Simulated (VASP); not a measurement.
Write the native input for VASP 6.6.1 that does the following.

| Item | Value |
| --- | --- |
| Task | single point |
| Functional | PBE |
| Potentials or basis | VASP PAW PBE potentials, release 64 (O, Cd, S) |
| Cutoff | 600 eV |
| k mesh | 8 × 8 × 6 |
| Occupations | fermi-dirac, width 0.02 eV |
| Spin | no spin polarisation |
| Dipole correction | no |
| Further INCAR settings | ALGO = Normal; EDIFF = 1e-06; NBANDS = 26 |

The structure of Cd2SO lies in POSCAR:

```
Cd2SO
1.0
    3.6818643787      0.0000000000      0.0000000000
    0.0000000000      3.6818643787      0.0000000000
    0.0000000000      0.0000000000      5.0019160905
O Cd S
1 2 1
Direct
    0.0000000000      0.0000000000      0.0000000000
    0.0000000000      0.0000000000      0.5000000000
    0.5000000000      0.5000000000      0.0000000000
    0.5000000000      0.5000000000      0.5000000000
```

This cell differs from its parent crystal: epitaxial xy strain +0.9%.

One way to write it, as run:

INCAR

```
PREC = Accurate
ENCUT = 600
EDIFF = 1E-6
ISMEAR = -1
SIGMA = 0.02
LREAL = False
LASPH = True
NELM = 120
ALGO = Normal
ISIF = 2
LWAVE = False
LCHARG = True
GGA = PE
LELF = True
LVHAR = True
NBANDS = 26
GGA_COMPAT = False
```

KPOINTS

```
Automatic mesh
0
Gamma
  8 8 6
```

Potentials or basis: VASP PAW PBE potentials, release 64 (O, Cd, S).

The run is started by

```sh
$ cat potpaw_PBE.64/O/POTCAR potpaw_PBE.64/Cd/POTCAR potpaw_PBE.64/S/POTCAR > POTCAR
$ mpirun -np 1 vasp_std > vasp.out
```

It gave:

The pressure is 2.6 GPa and the band gap on the k mesh is 0.11 eV (least direct gap 0.96 eV).

Caveat: the cell differs from its parent crystal (epitaxial xy strain +0.9%); semilocal functionals underestimate gaps, and a narrow one can read as zero.

Run time: 110 s on 1 thread of Intel Xeon 8481C, on a shared host, peak memory 0.27 GiB.
